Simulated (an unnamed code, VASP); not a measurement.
## Ta: VASP beside the unnamed code

```
CELL_PARAMETERS angstrom
2.96696 0.00000 0.00000
-1.48348 2.56946 0.00000
0.00000 0.00000 4.80647
ATOMIC_POSITIONS crystal
Ta 0.27333 0.63667 0.20500
Ta 0.72667 0.36333 0.79500
```

Change from the starting cell: shortest bond scaled by 0.82, PAW files.

Alike in both runs: task electric field gradients; functional LDA; k mesh 12 × 12 × 6; occupations fermi-dirac, width 0.05 eV; no spin polarisation.

|  | VASP | unnamed code |
| --- | --- | --- |
| version | VASP 6.6.1 | unnamed code |
| potentials or method | VASP PAW LDA potentials, release 64 (Ta_sv_GW) | PAW with the unnamed code's default frozen-core files, scalar-relativistic |
| plane-wave cutoff (eV) | 400 | 420 |
| valence electrons in the cell | 26 | 26 |

|  | VASP | unnamed code | unnamed code less VASP |
| --- | --- | --- | --- |
| rms of the force components (eV/Å) | 2.403 | 2.390 | -0.0128 |
| size of Vzz on the site where it differs most (V/Å²) | 228.9 | 207.7 | -21.20 |

LDA's correlation is that of Perdew and Zunger in VASP and of Perdew and Wang (1992) in the unnamed code. Atom by atom the forces differ by 0.014 eV/Å (rms over components).

Spin-orbit coupling is off throughout.

Time and hardware:

- unnamed code: 12 s of wall time on 1 thread of an Arm Neoverse V1, started by `dft run input.yaml --threads 1 --pin off --max-ram 2048MiB --backend cpu --events-out ev --progress --plain --runs-dir out`.

Each run was timed once on a host shared with other jobs, which can slow it. A run may also have computed things that aren't shown. The unnamed code was a development build.
